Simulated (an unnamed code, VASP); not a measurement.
# AsP2: VASP beside the unnamed code

```
P As
1.0
    -2.07015    2.07015    3.39526
     2.07015   -2.07015    3.39526
     2.07015    2.07015   -3.39526
P As
2 1
Direct
  0.59300 0.59300 0.00000
  0.40700 0.40700 0.00000
  0.00000 0.00000 0.00000
```

Alike in both runs: task relaxation of cell and atoms; functional PBE; k mesh 6 × 6 × 6; occupations gaussian, width 0.1 eV; no spin polarisation.

|  | VASP | unnamed code |
| --- | --- | --- |
| version | VASP 6.6.1 | unnamed code |
| potentials or method | VASP PAW PBE potentials, release 64 (P, As) | scalar-relativistic, plane waves, PAW |
| plane-wave cutoff (eV) | 500 | 420 |
| valence electrons in the cell | 15 | 25 |

The unnamed code gave:

| Quantity | Value |
| --- | --- |
| gap on the k mesh at the Fermi level, each at its own relaxed structure (eV) | none |
| relaxed volume (Å³/atom) | 20.71 |
| relaxed length of the cell vector where the two differ most in proportion (Å) | 5.525 |

Problem. Estimate VASP's values.

Solution. gap on the k mesh at the Fermi level, each at its own relaxed structure (eV): none; relaxed volume (Å³/atom): 19.15; relaxed length of the cell vector where the two differ most in proportion (Å): 6.313.

A gap of «none» marks a metal or a gap that the smearing closes. One of these differences is far larger than is usual between the two programs; its cause wasn't traced. VASP's potentials hold 15 valence electrons a cell and the unnamed code's 25, so a difference there can come from the potentials and not from the codes.

How long it took:

|  | VASP | unnamed code |
| --- | --- | --- |
| wall time | not given | 20 s |
| run on | 1 core | 1 thread |
| processor | Intel Xeon 6975P-C (Granite Rapids) | Intel Xeon 6975P-C (Granite Rapids) |
| launch command | `mpirun -np 1 vasp_std > vasp.out` | `dft run input.yaml --threads 1 --pin off --max-ram 2560MiB --backend cpu --events-out ev --progress --plain --runs-dir out` |

Each run was timed once on a host shared with other jobs, which can slow it. The unnamed code's time covers its whole relaxation, of 17 steps. The unnamed code was a development build. These times show the scale of the cost.
